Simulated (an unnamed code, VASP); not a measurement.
# Two plane-wave programs on SiNi

File INCAR:

```
SYSTEM = SiNi
  ALGO = Normal
  EDIFF = 1E-6
  ENCUT = 520
  GGA = PS
  ISIF = 2
  ISMEAR = 0
  LASPH = .TRUE.
  LCHARG = .FALSE.
  LREAL = .FALSE.
  LWAVE = .FALSE.
  NBANDS = 22
  NELM = 80
  PREC = Accurate
  SIGMA = 0.1
```

Contents of KPOINTS:

```
k-points
0
G
  18 16 12
  0 0 0
```

POSCAR

```
SiNi
1.0
    2.9947885069      0.0000000000      0.0000000000
    0.0000000000      3.2345974071      0.0000000000
    0.0000000000      0.0000000000      4.6724690187
Si Ni
2 2
Direct
    0.5000000000      0.5000000000      0.8426091518
    0.0000000000      0.0000000000      0.1573908482
    0.5000000000      0.5000000000      0.3432947119
    0.0000000000      0.0000000000      0.6567052881
```

Input for the unnamed code:

```yaml
crystal:
  lattice:
    - [2.9947885111, 0.0, 0.0]
    - [0.0, 3.2345974111, 0.0]
    - [0.0, 0.0, 4.672469014]
  atoms:
    - { symbol: Si, position: [0.5, 0.5, 0.8426091518] }
    - { symbol: Si, position: [0.0, 0.0, 0.1573908482] }
    - { symbol: Ni, position: [0.5, 0.5, 0.3432947122] }
    - { symbol: Ni, position: [0.0, 0.0, 0.6567052878] }
basis:
  ecutwfc: 420
kpoints:
  mp_grid: { grid: [18, 16, 12] }
hamiltonian:
  xc: pbesol
scf:
  occupations: { method: gaussian, width: 0.1 }
output:
  forces: true
  stress: true
  eigenvalues: true
```

Alike in both runs: task single point; functional PBEsol; k mesh 18 × 16 × 12; occupations gaussian, width 0.1 eV; no spin polarisation.

```csv
,VASP,unnamed code
version,VASP 6.6.1,unnamed code
potentials or method,"VASP PAW PBE potentials, release 64 (Si, Ni)","scalar-relativistic, plane waves, PAW"
plane-wave cutoff (eV),520,420
valence electrons in the cell,28,44
```

|  | VASP | unnamed code | unnamed code less VASP |
| --- | --- | --- | --- |
| gap on the k mesh at the Fermi level (eV) | none | none | - |
| pressure (GPa) | 0.3 | 0.0 | -0.32 |
| traceless stress, the component that is largest in VASP (GPa) | -0.30 | -0.19 | +0.109 |
| rms of the force components (eV/Å) | 0.005 | 0.001 | -0.0041 |

VASP's potentials were made for PBE, not for PBEsol. Atom by atom the forces differ by 0.004 eV/Å (rms over components). A gap of «none» marks a metal or a gap that the smearing closes. VASP's potentials hold 28 valence electrons a cell and the unnamed code's 44, so a difference there can come from the potentials and not from the codes.

Cost of the runs:

- unnamed code: 40 s of wall time on 1 thread of an Arm Neoverse V1, started by `dft run input.yaml --threads 1 --pin off --max-ram 2560MiB --backend cpu --events-out ev --progress --plain --runs-dir out`.

Each time is that of a single run on a shared host, so it is rough. A run may also have computed things that aren't shown. The unnamed code was a development build.
